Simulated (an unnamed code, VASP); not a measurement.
**Fe in VASP and in the unnamed code**

```
Fe
1.0
     2.81999    0.00000    0.00000
     0.00000    2.81999    0.00000
     0.00000    0.00000    2.81999
Fe
2
Direct
  0.00000 0.00000 0.00000
  0.50000 0.50000 0.50000
```

Alike in both runs: task single point; functional revPBE; k mesh 18 × 18 × 18; occupations fermi-dirac, width 0.05 eV; collinear spin.

|  | VASP | unnamed code |
| --- | --- | --- |
| version | VASP 6.6.1 | unnamed code |
| potentials or method | VASP PAW PBE potentials, release 64 (Fe) | plane waves (420 eV) with PAW, scalar-relativistic |
| plane-wave cutoff (eV) | 600 | 420 |
| valence electrons in the cell | 16 | 32 |

```csv
,VASP,unnamed code,unnamed code less VASP
pressure (GPa),6.8,6.8,+0.04
net moment per atom (μB),2.18,2.16,-0.020
size of the moment on the site where the two differ most (μB),2.18,2.21,+0.033
```

VASP's potentials were made for PBE, not for revPBE. Site moments also hang on the region over which each program counts them. VASP's potentials hold 16 valence electrons a cell and the unnamed code's 32, so a difference there can come from the potentials and not from the codes.
